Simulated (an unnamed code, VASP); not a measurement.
Ga7FeAs8: VASP beside the unnamed code

```xyz
16
Lattice="0.0000 5.6537 5.6537 5.6537 0.0000 5.6537 5.6537 5.6537 0.0000" Properties=species:S:1:pos:R:3 pbc="T T T"
Fe    5.6537    0.0000    5.6537
Ga    2.8268    2.8268    0.0077
Ga    2.8268    0.0077    2.8268
Ga    5.6460    2.8268    2.8268
Ga    0.0077    2.8268    2.8268
Ga    2.8268    5.6460    2.8268
Ga    2.8268    2.8268    5.6460
Ga    5.6537    5.6537    5.6537
As    1.4046    1.4046    1.4046
As    4.2491    4.2491    1.4046
As    4.2491    1.4046    4.2491
As    7.0684    4.2390    4.2390
As    1.4046    4.2491    4.2491
As    4.2390    7.0684    4.2390
As    4.2390    4.2390    7.0684
As    7.0684    7.0684    7.0684
```

Alike in both runs: task single point; functional PBEsol; k mesh 3 × 3 × 3; occupations gaussian, width 0.05 eV; collinear spin; Hubbard terms Fe d U = 4.0 eV.

```csv
,VASP,unnamed code
version,VASP 6.6.1,unnamed code
potentials or method,"VASP PAW PBE potentials, release 64 (Fe, Ga_d, As)","scalar-relativistic, plane waves, PAW"
plane-wave cutoff (eV),520,420
valence electrons in the cell,139,227
```

The unnamed code gave:

```
gap on the k mesh at the Fermi level (eV)                     : none
pressure (GPa)                                                : 0.1
rms of the force components (eV/Å)                            : 0.005
net moment per atom (μB)                                      : 0.29
size of the moment on the site where the two differ most (μB) : 3.48
```

Which values does VASP return?

gap on the k mesh at the Fermi level (eV): none; pressure (GPa): 0.3; rms of the force components (eV/Å): 0.017; net moment per atom (μB): 0.30; size of the moment on the site where the two differ most (μB): 3.73.

VASP's potentials were made for PBE, not for PBEsol. Site moments also hang on the region over which each program counts them. The programs project onto different local orbitals, so the same U acts differently, and such runs can settle in different states. Atom by atom the forces differ by 0.012 eV/Å (rms over components). A gap of «none» marks a metal or a gap that the smearing closes. VASP's potentials hold 139 valence electrons a cell and the unnamed code's 227, so a difference there can come from the potentials and not from the codes. The unnamed code's warnings: filled band counts differ across k points.

How long it took:

- unnamed code: 42 s of wall time on 4 threads of an AMD EPYC 7R43 (Zen 3), started by `dft run input.yaml --threads 4 --pin off --max-ram 8192MiB --backend cpu --events-out ev --progress --plain --runs-dir out`.

Each run was timed once on a shared host, so it is rough. A run may also have computed things that aren't shown. The unnamed code was a development build.
